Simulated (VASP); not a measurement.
Wanted: the native input for a VASP 6.6.1 run.

| Item | Value |
| --- | --- |
| Task | single point |
| Functional | PBE |
| Potentials or basis | VASP PAW PBE potentials, release 64 (Mg, Se) |
| Cutoff | 600 eV |
| k mesh | 5 × 5 × 5 |
| Occupations | gaussian, width 0.15 eV |
| Spin | no spin polarisation |
| Dipole correction | no |
| Further INCAR settings | ALGO = Normal; EDIFF = 1e-06; NBANDS = 11 |

The structure of MgSe lies in POSCAR:

```
MgSe
1.0
   -1.9472761703      1.9472761703      2.7587043765
    1.9472761703     -1.9472761703      2.7587043765
    1.9472761703      1.9472761703     -2.7587043765
Mg Se
1 1
Direct
   -0.0431589156     -0.0431589156      0.0000000000
    0.4571589156      0.4571589156      0.0000000000
```

The input as run:

INCAR

```
ALGO     = Normal         # electronic algorithm
EDIFF    = 1E-6           # SCF threshold, eV
ENCUT    = 600            # plane-wave cutoff, eV
GGA      = PE             # functional
GGA_COMPAT= F            
ISIF     = 2              # what is computed and relaxed
ISMEAR   = 0              # smearing method
LASPH    = T              # aspherical terms in the spheres
LCHARG   = F              # write CHGCAR
LREAL    = F              # projectors in reciprocal space
LWAVE    = F              # write WAVECAR
NBANDS   = 11             # bands
NELM     = 120            # most SCF steps
PREC     = Accurate       # precision mode
SIGMA    = 0.15           # smearing width, eV
```

KPOINTS

```
k-points
0
Gamma
  5 5 5
```

Potentials or basis: VASP PAW PBE potentials, release 64 (Mg, Se).

Run with:

```bash
$ cat potpaw_PBE.64/Mg/POTCAR potpaw_PBE.64/Se/POTCAR > POTCAR
$ mpirun -np 1 vasp_std > vasp.out
```

It gave:

```
Pressure               : -0.1 GPa
Largest force          : 0.003 eV/Å
Band gap on the k mesh : 2.13 eV, indirect (least direct gap 2.37 eV)
```

Caveat: the k points lie up to 0.46 Å⁻¹ apart.

Run time: 7.7 s on 1 thread of Intel(R) Xeon(R) Platinum 8559C (Emerald Rapids) (shared host), peak memory 0.17 GiB.
